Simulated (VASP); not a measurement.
Wanted: the native input for a VASP 6.6.1 run.

* Task: single point
* Functional: PBEsol
* Potentials or basis: VASP PAW PBE potentials, release 64 (Ru_pv)
* Cutoff: 520 eV
* k mesh: 19 × 19 × 13
* Occupations: fermi-dirac, width 0.1 eV
* Spin: no spin polarisation
* Dipole correction: no
* Further INCAR settings: ALGO = Normal; EDIFF = 1e-06; NBANDS = 21

The structure of Ru lies in POSCAR:

```
Ru
1.0
   -3.0841166576      2.6670981870      1.3491692679
    2.6670981870     -3.0841166576      1.3491692679
    2.3129607798      2.3129607798     -2.1129393605
Ru
2
Direct
    0.9811509321      0.0188490679      0.0000000000
    0.7688490679      0.2311509321      0.5000000000
```

These files were run (other wordings do the same):

INCAR

```
PREC = Accurate
ENCUT = 520
EDIFF = 1E-6
ISMEAR = -1
SIGMA = 0.1
LREAL = F
LASPH = T
NELM = 100
ALGO = Normal
ISIF = 2
LWAVE = F
LCHARG = F
GGA = PS
NBANDS = 21
```

KPOINTS

```
regular mesh
0
Gamma
  19 19 13
```

Potentials or basis: VASP PAW PBE potentials, release 64 (Ru_pv).

Launch:

```bash
$ cat potpaw_PBE.64/Ru_pv/POTCAR > POTCAR
$ mpirun -np 1 vasp_std > vasp.out
```

Results of the run:

The pressure is -19.6 GPa. The largest force is 0.511 eV/Å and the band gap on the k mesh is zero (bands 14 and 15 overlap by 2.38 eV).

Caveat: the cell stands under tension; the PAW data sets were made with another functional, which shifts forces and pressure a little.

It took 13 min on 1 thread of Intel Xeon 8259CL (shared host), peak memory 0.7 GiB.
